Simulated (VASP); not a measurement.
# HfSi3O2 (Cmcm) in VASP: single point with PBE

Aim: the single point of HfSi3O2 with PBE.

All numbers are computed with VASP 6.6.1; they aren't measurements. Logs are shortened: lines on timing, memory, paths and dates and some standing lists are left out, and cuts for length are marked.

## Step 1: The cell of the first run

Symmetry: Cmcm, No. 63, orthorhombic system. The conventional cell has a = 3.732 Å, b = 24.759 Å, c = 3.733 Å, α = 90.00°, β = 90.00°, γ = 90.00°. Hf (site symmetry m2m) has 4 O at 2.10 Å within 2.8 Å. Within 3.5 Å of Si (site symmetry m2m) lie 4 Si at 2.64 Å and 4 Hf at 2.93 Å and 2 O at 3.22 Å. Within 2.3 Å of Si (site symmetry m2m) lie 1 O at 1.75 Å. Si (site symmetry m2m) has 1 O at 1.75 Å within 2.3 Å. O (site symmetry m2m) has 1 Si at 1.75 Å and 2 Hf at 2.10 Å within 2.3 Å. O (site symmetry m2m) has 1 Si at 1.75 Å and 2 Hf at 2.10 Å within 2.3 Å.

## Step 2: Single point, PBE

File INCAR:

```
SYSTEM = HfSi3O2
PREC = Accurate ; ENCUT = 520
EDIFF = 1E-6 ; ISMEAR = 0
SIGMA = 0.1 ; LREAL = .False.
LASPH = .True. ; NELM = 100
ALGO = Normal ; ISIF = 2
LWAVE = .False. ; LCHARG = .False.
GGA = PE ; NBANDS = 46
```

File KPOINTS:

```
regular mesh
0
Gamma
  8 8 8
  0 0 0
```

File POSCAR:

```
HfSi3O2
1.0
    1.8658395027    -12.3794774038      0.0000000000
    1.8658395027     12.3794774038      0.0000000000
    0.0000000000      0.0000000000      3.7332609200
Hf Si O
2 6 4
Direct
    0.1586438612      0.8413561388      0.7500000000
    0.8413561388      0.1586438612      0.2500000000
    0.2499782157      0.7500217843      0.2500000000
    0.7500217843      0.2499782157      0.7500000000
    0.5490560912      0.4509439088      0.7500000000
    0.0491162058      0.9508837942      0.2500000000
    0.4509439088      0.5490560912      0.2500000000
    0.9508837942      0.0491162058      0.7500000000
    0.6198626998      0.3801373002      0.7500000000
    0.1198477026      0.8801522974      0.2500000000
    0.3801373002      0.6198626998      0.2500000000
    0.8801522974      0.1198477026      0.7500000000
```

Potentials or basis: VASP PAW PBE potentials, release 64 (Hf_pv, Si, O).

The run is started by

```console
$ cat potpaw_PBE.64/Hf_pv/POTCAR potpaw_PBE.64/Si/POTCAR potpaw_PBE.64/O/POTCAR > POTCAR
$ mpirun -np 1 vasp_std > vasp.out
```

OUTCAR:

```text
SYSTEM = HfSi3O2
   PREC = Accurate
   ENCUT = 520
   EDIFF = 1E-6
   ISMEAR = 0
   LREAL = .False.
   LASPH = .True.
   NELM = 100
   ISIF = 2
   GGA = PE

 ion  position               nearest neighbor table
   1  0.159  0.841  0.750-   9 2.10   9 2.10  10 2.10  10 2.10   3 2.93   3 2.93   4 2.93   4 2.93
                             6 3.29   6 3.29   5 3.29   5 3.29
   2  0.841  0.159  0.250-  11 2.10  11 2.10  12 2.10  12 2.10   4 2.93   4 2.93   3 2.93   3 2.93
                             8 3.29   8 3.29   7 3.29   7 3.29
   3  0.250  0.750  0.250-   4 2.64   4 2.64   4 2.64   4 2.64   1 2.93   1 2.93   2 2.93   2 2.93

   4  0.750  0.250  0.750-   3 2.64   3 2.64   3 2.64   3 2.64   2 2.93   2 2.93   1 2.93   1 2.93

   5  0.549  0.451  0.750-   9 1.75   6 2.64   6 2.64   6 2.64   6 2.64   7 3.06   7 3.06   8 3.06
                             8 3.06   1 3.29   1 3.29
   6  0.049  0.951  0.250-  10 1.75   5 2.64   5 2.64   5 2.64   5 2.64   7 3.06   7 3.06   8 3.07
                             8 3.07   1 3.29   1 3.29
   7  0.451  0.549  0.250-  11 1.75   8 2.64   8 2.64   8 2.64   8 2.64   5 3.06   5 3.06   6 3.06
                             6 3.06   2 3.29   2 3.29
   8  0.951  0.049  0.750-  12 1.75   7 2.64   7 2.64   7 2.64   7 2.64   5 3.06   5 3.06   6 3.07
                             6 3.07   2 3.29   2 3.29
   9  0.620  0.380  0.750-   5 1.75   1 2.10   1 2.10
  10  0.120  0.880  0.250-   6 1.75   1 2.10   1 2.10
  11  0.380  0.620  0.250-   7 1.75   2 2.10   2 2.10
  12  0.880  0.120  0.750-   8 1.75   2 2.10   2 2.10

  LATTYP: Found a base centered orthorhombic cell.
 ALAT       =     3.7316790054
 B/A-ratio  =     6.6348029323
 C/A-ratio  =     1.0004239150

  Lattice vectors:

 A1 = (   1.8658395027, -12.3794774038,   0.0000000000)
 A2 = (   1.8658395027,  12.3794774038,   0.0000000000)
 A3 = (   0.0000000000,   0.0000000000,   3.7332609200)

Analysis of symmetry for initial positions (statically):
=====================================================================
 Subroutine PRICEL returns:
 Original cell was already a primitive cell.

 Routine SETGRP: Setting up the symmetry group for a
 base centered orthorhombic supercell.

 Subroutine GETGRP returns: Found  8 space group operations
 (whereof  4 operations were pure point group operations)
 out of a pool of  8 trial point group operations.

The static configuration has the point symmetry C_2h.
 The point group associated with its full space group is D_2h.

Analysis of symmetry for dynamics (positions and initial velocities):
=====================================================================
 Subroutine PRICEL returns:
 Original cell was already a primitive cell.

 Routine SETGRP: Setting up the symmetry group for a
 base centered orthorhombic supercell.

 Subroutine GETGRP returns: Found  8 space group operations
 (whereof  4 operations were pure point group operations)
 out of a pool of  8 trial point group operations.

The dynamic configuration has the point symmetry C_2h.
 The point group associated with its full space group is D_2h.

 Subroutine INISYM returns: Found  8 space group operations
 (whereof  4 operations are pure point group operations),
 and found     1 'primitive' translations

----------------------------------------------------------------------------------------

                                     Primitive cell

  volume of cell :     172.4626

  direct lattice vectors                    reciprocal lattice vectors
     1.865839503-12.379477404  0.000000000     0.267975889 -0.040389427  0.000000000
     1.865839503 12.379477404  0.000000000     0.267975889  0.040389427  0.000000000
     0.000000000  0.000000000  3.733260920     0.000000000  0.000000000  0.267862338

  length of vectors
    12.519297817 12.519297817  3.733260920     0.271002552  0.271002552  0.267862338

  position of ions in fractional coordinates (direct lattice)
     0.158643861  0.841356139  0.750000000
     0.841356139  0.158643861  0.250000000
     0.249978216  0.750021784  0.250000000
     0.750021784  0.249978216  0.750000000
     0.549056091  0.450943909  0.750000000
     0.049116206  0.950883794  0.250000000
     0.450943909  0.549056091  0.250000000
     0.950883794  0.049116206  0.750000000
     0.619862700  0.380137300  0.750000000
     0.119847703  0.880152297  0.250000000
     0.380137300  0.619862700  0.250000000
     0.880152297  0.119847703  0.750000000

[... 27 lines left out ...]
     0.033496986  0.005048678  0.000000000     0.000000000  0.125000000  0.000000000
     0.000000000  0.000000000  0.033482792     0.000000000  0.000000000  0.125000000

  Length of vectors
     0.033875319  0.033875319  0.033482792

  Shift w.r.t. Gamma in fractional coordinates (k-lattice)
     0.000000000  0.000000000  0.000000000

 Subroutine IBZKPT returns following result:
 ===========================================

 Found    105 irreducible k-points:

 Following reciprocal coordinates:
            Coordinates               Weight
  0.000000  0.000000  0.000000      1.000000
  0.125000  0.000000  0.000000      4.000000
  0.250000  0.000000  0.000000      4.000000
  0.375000  0.000000  0.000000      4.000000
  0.500000  0.000000  0.000000      2.000000
  0.125000  0.125000  0.000000      2.000000
[... 16 lines left out ...]
  0.125000  0.000000  0.125000      8.000000
  0.250000  0.000000  0.125000      8.000000
 [... further k-points ...]
   k-points           NKPTS =    105   k-points in BZ     NKDIM =    105   number of bands    NBANDS=     46
   number of dos      NEDOS =    301   number of ions     NIONS =     12
   total plane-waves  NPLWV = 258048
   dimension x,y,z NGX =    96 NGY =   96 NGZ =   28
   dimension x,y,z NGXF=   192 NGYF=  192 NGZF=   56
   ions per type =               2   6   4
   NGX,Y,Z   is equivalent  to a cutoff of  12.75, 12.75, 12.47 a.u.
   NGXF,Y,Z  is equivalent  to a cutoff of  25.50, 25.50, 24.94 a.u.
 SYSTEM =  HfSi3O2
   PREC   = accura    normal or accurate (medium, high low for compatibility)
   ISTART =      0    job   : 0-new  1-cont  2-samecut
   ICHARG =      2    charge: 1-file 2-atom 10-const
   ISPIN  =      1    spin polarized calculation?
   LNONCOLLINEAR =      F non collinear calculations
   LSORBIT =      F    spin-orbit coupling
   LASPH  =      T    aspherical Exc in radial PAW
   ENCUT  =  520.0 eV  38.22 Ry    6.18 a.u.  23.28 23.28  6.94*2*pi/ulx,y,z
   NELM   =    100;   NELMIN=  2; NELMDL= -5     # of ELM steps
   EDIFF  = 0.1E-05   stopping-criterion for ELM
   LREAL  =      F    real-space projection
   EDIFFG = 0.1E-04   stopping-criterion for IOM
   NSW    =      0    number of steps for IOM
   IBRION =     -1    ionic relax: 0-MD 1-quasi-New 2-CG
   NFREE  =      0    steps in history (QN), initial steepest desc. (CG)
   ISIF   =      2    stress and relaxation
   ISYM   =      2    0-nonsym 1-usesym 2-fastsym
   POTIM  = 0.5000    time-step for ionic-motion
   TEBEG  =    0.0;   TEEND  =   0.0 temperature during run
   PSTRESS=    0.0 pullay stress
   NELECT =      68.0000    total number of electrons
   NUPDOWN=      -1.0000    fix difference up-down
   EMIN   =  10.00;   EMAX   =-10.00  energy-range for DOS
   EFERMI =   0.00;   METHOD = LEGACY
   ISMEAR =     0;   SIGMA  =   0.10  broadening in eV -4-tet -1-fermi 0-gaus
   EFERMI_NEDOS =   21; number of points for ismear=-14 and -15
   IALGO  =     38    algorithm
   IMIX   =      4    mixing-type and parameters
     AMIX     =   0.40;   BMIX     =  1.00
     AMIX_MAG =   1.60;   BMIX_MAG =  1.00
  volume/ion in A,a.u.               =      14.37        96.99
  Fermi-wavevector in a.u.,A,eV,Ry     =   1.200456  2.268532 19.607274  1.441094
  Thomas-Fermi vector in A             =   2.336291
   LORBIT       =      0    0 simple, 1 ext, 2 COOP (PROOUT), +10 PAW based schemes
   GGA     = PE    functional components
   LHFCALC =     F    Hartree Fock is set to
   AEXX    =    0.0000 exact exchange contribution
   IVDW    =     0    specifies the selected vdW correction
   LEPSILON=     F    determine dielectric tensor
   LRPA    =     F    only Hartree local field effects (RPA)
 non-spin polarized calculation
 Gauss-broadening in eV      SIGMA  =   0.10
  energy-cutoff  :      520.00
  volume of cell :      172.46
 maximum number of plane-waves:      4671
 NGX is ok and might be reduce to    96
   NGX = 47   NGY = 47   NGZ = 13

 number of electron      67.9999997 magnetization

 Free energy of the ion-electron system (eV)
  ---------------------------------------------------
  ext. energy  EPLUGINS =         0.00000000
  ---------------------------------------------------
  free energy    TOTEN  =       -87.92717895 eV

  energy without entropy =      -87.92056333  energy(sigma->0) =      -87.92387114

 E-fermi :   6.9923     XC(G=0): -10.7901

 val. band max:        6.9549081207   @ k =   0.3750   0.1250   0.0000
 cond. band min:       6.9974422018   @ k =   0.3750   0.3750   0.0000
 fundamental gap:      0.0425340812
 Fermi energy:         6.9923455853

 k-point     1 :       0.0000    0.0000    0.0000
  band No.  band energies     occupation
      1     -24.7700      2.00000
      2     -24.7667      2.00000
      3     -24.6972      2.00000
      4     -24.6969      2.00000
      5     -24.6964      2.00000
      6     -24.6962      2.00000
[... 1165 lines left out ...]
     45      10.9450      0.00000
     46      11.0054      0.00000

 [... further k-points ...]

------------------------ aborting loop because EDIFF is reached ----------------------------------------

  FORCE on cell =-STRESS in cart. coord.  units (eV):
  Direction    XX          YY          ZZ          XY          YZ          ZX
  --------------------------------------------------------------------------------------
  -------------------------------------------------------------------------------------
  Total       -1.0001266     -0.5814629     -1.0039071      0.0000000      0.0000000      0.0000000
  in kB       -9.2911751     -5.4017893     -9.3262956      0.0000000      0.0000000      0.0000000
  external PRESSURE =      -8.0064200 kB  Pullay stress =       0.0000000 kB

 VOLUME and BASIS-vectors are now :
 -----------------------------------------------------------------------------
  energy-cutoff  :      520.00
  volume of cell :      172.46
      direct lattice vectors                 reciprocal lattice vectors
     1.865839503-12.379477404  0.000000000     0.267975889 -0.040389427  0.000000000
     1.865839503 12.379477404  0.000000000     0.267975889  0.040389427  0.000000000
     0.000000000  0.000000000  3.733260920     0.000000000  0.000000000  0.267862338

 POSITION                                       TOTAL-FORCE (eV/Angst)
 -----------------------------------------------------------------------------------
      1.86584      8.45162      2.79995         0.000000      0.219105      0.000000
      1.86584     -8.45162      0.93332         0.000000     -0.219105     -0.000000
      1.86584      6.19028      0.93332         0.000000     -0.000173      0.000000
      1.86584     -6.19028      2.79995         0.000000      0.000173      0.000000
      1.86584     -1.21458      2.79995         0.000000      0.007060     -0.000000
      1.86584     11.16341      0.93332         0.000000      0.007659     -0.000000
      1.86584      1.21458      0.93332         0.000000     -0.007060      0.000000
      1.86584    -11.16341      2.79995         0.000000     -0.007659      0.000000
      1.86584     -2.96768      2.79995         0.000000     -0.139097      0.000000
      1.86584      9.41217      0.93332         0.000000     -0.140048      0.000000
      1.86584      2.96768      0.93332         0.000000      0.139097      0.000000
      1.86584     -9.41217      2.79995         0.000000      0.140048     -0.000000
 -----------------------------------------------------------------------------------
    total drift:                                0.000000      0.000000     -0.000000

  FREE ENERGIE OF THE ION-ELECTRON SYSTEM (eV)
  ---------------------------------------------------
  free  energy   TOTEN  =       -87.9271789521 eV

  energy  without entropy=      -87.9205633280  energy(sigma->0) =      -87.92387114
```

It took 34 min on 1 thread of Intel Xeon Platinum 8259CL at 2.50GHz (Skylake/Cascade Lake), shared host; peak memory 1 GiB.

Results:

```yaml
Free_energy: -87.9272 eV
Pressure: -0.8 GPa
Largest_force: 0.219 eV/Å
Band_gap_on_the_k_mesh: zero (bands 34 and 35 overlap by 2.73 eV)
```

Forces in eV/Å, atoms in the order of the input:
```
Hf   0.000  0.219  0.000
Hf   0.000 -0.219  0.000
Si   0.000  0.000  0.000
Si   0.000  0.000  0.000
Si   0.000  0.007  0.000
Si   0.000  0.008  0.000
Si   0.000 -0.007  0.000
Si   0.000 -0.008  0.000
O    0.000 -0.139  0.000
O    0.000 -0.140  0.000
O    0.000  0.139  0.000
O    0.000  0.140  0.000
```

Stress tensor (GPa, compression positive):
```
-0.93  0.00  0.00
 0.00 -0.54  0.00
 0.00  0.00 -0.93
```

Levels at points of the mesh, in eV from the Fermi level:
| k point | band 31 | band 32 | band 33 | band 34 | band 35 | band 36 |
| --- | --- | --- | --- | --- | --- | --- |
| (0.00, 0.00, 0.00) | -1.92 | -0.76 | -0.63 | 0.12 | 0.14 | 0.16 |
| (0.50, 0.00, 0.00) | -0.14 | -0.08 | 0.24 | 0.24 | 0.92 | 1.06 |
| (0.50, 0.50, 0.00) | -1.92 | -0.76 | -0.62 | 0.13 | 0.15 | 0.40 |
| (0.00, 0.00, 0.50) | -0.16 | -0.16 | 0.34 | 0.34 | 1.02 | 1.02 |
| (0.50, 0.00, 0.50) | -2.48 | -2.48 | -2.38 | -2.38 | -1.76 | -1.76 |
| (0.50, 0.50, 0.50) | 0.02 | 0.02 | 0.09 | 0.09 | 1.04 | 1.04 |

Caveat: spin-orbit coupling is left out, which moves the levels of the heavy elements.

The gap in the log of VASP goes by the Fermi energy; the results here count the filled bands.